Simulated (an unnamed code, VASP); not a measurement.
# One calculation of InSb, two programs

```
CELL_PARAMETERS angstrom
4.02951 1.00738 1.00738
1.00738 4.02951 1.00738
1.00738 1.00738 4.02951
ATOMIC_POSITIONS crystal
In 0.00000 0.00000 0.00000
Sb 0.50000 0.50000 0.50000
```

Alike in both runs: task single point; functional PBE; dispersion D3(BJ); k mesh 14 × 14 × 14; occupations gaussian, width 0.15 eV; no spin polarisation.

```csv
,VASP,unnamed code
version,VASP 6.6.1,unnamed code
potentials or method,"VASP PAW PBE potentials, release 64 (In_d, Sb)","scalar-relativistic, plane waves, PAW"
plane-wave cutoff (eV),520,420
valence electrons in the cell,18,28
```

|  | VASP | unnamed code | unnamed code less VASP |
| --- | --- | --- | --- |
| gap on the k mesh at the Fermi level (eV) | none | none | - |
| pressure (GPa) | 0.3 | 0.3 | +0.03 |

A gap of «none» marks a metal or a gap that the smearing closes. VASP's potentials hold 18 valence electrons a cell and the unnamed code's 28, so a difference there can come from the potentials and not from the codes.

Neither program's run includes spin-orbit coupling.

Cost of the runs:

|  | VASP | unnamed code |
| --- | --- | --- |
| wall time | not given | 4.8 s |
| run on | 1 core | 1 thread |
| processor | Intel Xeon Platinum 8559C (Emerald Rapids) | Intel Xeon at 2.7 GHz |
| launch command | `mpirun -np 1 vasp_std > vasp.out` | `dft run input.yaml --threads 1 --pin off --max-ram 2560MiB --backend cpu --events-out ev --progress --plain --runs-dir out` |

Each time is that of a single run on a shared host, so it is rough. A run may also have computed things that aren't shown. The unnamed code was a development build. These times show the scale of the cost.
